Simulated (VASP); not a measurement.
**AlFe (CsCl type): single point with PBE**

Crystal: AlFe (CsCl type).

```xyz
2
Lattice="2.8700 0.0000 0.0000 0.0000 2.8700 0.0000 0.0000 0.0000 2.8700" Properties=species:S:1:pos:R:3 pbc="T T T"
Fe    0.0000    0.0000    0.0000
Al    1.4350    1.4350    1.4350
```

```yaml
Program: VASP 6.6.1
Task: single point
Functional: PBE
Potentials_or_basis: VASP PAW PBE potentials, release 64 (Fe, Al)
Cutoff: 520 eV
k_mesh: 8 × 8 × 8
Occupations: fermi-dirac, width 0.1 eV
Spin: no spin polarisation
Dipole_correction: no
Further_INCAR_settings: ALGO = Normal; EDIFF = 1e-06; NBANDS = 12
```

The pressure is 0.4 GPa. The band gap on the k mesh is zero (an odd number of electrons rules out a gap without spin polarisation).

Levels at points of the mesh, in eV from the Fermi level:
| k point | band 2 | band 3 | band 4 | band 5 | band 6 | band 7 | band 8 | band 9 | band 10 | band 11 |
| --- | --- | --- | --- | --- | --- | --- | --- | --- | --- | --- |
| (0.00, 0.00, 0.00) | -2.22 | -2.22 | 0.15 | 0.15 | 0.15 | 6.51 | 6.51 | 6.51 | 9.49 | 9.49 |
| (0.50, 0.00, 0.00) | -5.89 | -1.56 | -0.86 | -0.86 | 0.27 | 1.27 | 8.79 | 11.24 | 11.24 | 12.17 |
| (0.50, 0.50, 0.00) | -2.28 | -2.01 | -2.01 | -0.61 | -0.61 | 0.84 | 3.55 | 4.44 | 12.98 | 16.24 |
| (0.50, 0.50, 0.50) | -3.32 | -3.32 | 0.88 | 0.88 | 3.12 | 3.12 | 3.12 | 4.39 | 6.25 | 6.25 |

It took 13 s on 1 thread of AMD EPYC 7R43 64-Core Processor (Zen 3), with other jobs on the host, peak memory 0.11 GiB.

Caveat: the run has no spin polarisation. Spin polarisation is off, so any magnetic state and its effect on volume and gap are missing.
